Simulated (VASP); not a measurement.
A run of VASP 6.6.1:

File POSCAR:

```
KLuTe2
1.0
    4.1897600700     -0.0096021800      0.0520060800
   -2.1031964200      3.6522877400     -0.0629846000
    0.1046761900     -2.5130525700      8.0902606300
Te Lu K
2 1 1
Direct
    0.2317940000      0.4625650000      0.6972820000
    0.7531670000      0.5311070000      0.3004760000
    0.5142970000      0.0090530000      0.4996700000
    0.0116220000      0.9925130000      0.9972860000
```

INCAR.step1

```
SYSTEM = KLuTe2
PREC = Accurate ; ENCUT = 520
ISMEAR = -5 ; SIGMA = 0.2481
LREAL = .False. ; LASPH = .True.
NELM = 100 ; GGA = PE
ALGO = Normal ; EDIFF = 1E-4
LWAVE = .True. ; LCHARG = .False.
```

Contents of INCAR.step2:

```
SYSTEM = KLuTe2
PREC = Accurate ; ENCUT = 520
EDIFF = 1E-6 ; ISMEAR = 0
SIGMA = 0.2481 ; LREAL = .False.
LASPH = .True. ; NELM = 100
ALGO = Normal ; ISIF = 2
LWAVE = .False. ; LCHARG = .False.
METAGGA = R2SCAN ; LMIXTAU = .True.
LORBIT = 11 ; ISTART = 1
```

KPOINTS

```
Automatic mesh
0
Gamma
  5 5 3
  0 0.5 0.5
```

Potentials or basis: VASP PAW PBE potentials, release 64 (Te, Lu, K_sv).

The run is started by

```bash
$ cat potpaw_PBE.64/Te/POTCAR potpaw_PBE.64/Lu/POTCAR potpaw_PBE.64/K_sv/POTCAR > POTCAR
$ cp INCAR.step1 INCAR
$ mpirun -np 1 vasp_std > vasp.out
$ cp INCAR.step2 INCAR
$ mpirun -np 1 vasp_std > vasp.out
```

Hardware: 1 thread of Intel(R) Xeon(R) Platinum 8488C (Sapphire Rapids) (shared host).

Estimate the wall time of this run.

Wall time 6.4 min on 1 thread of Intel(R) Xeon(R) Platinum 8488C (Sapphire Rapids), on a shared host, peak memory 0.36 GiB. Counts: k points 38.
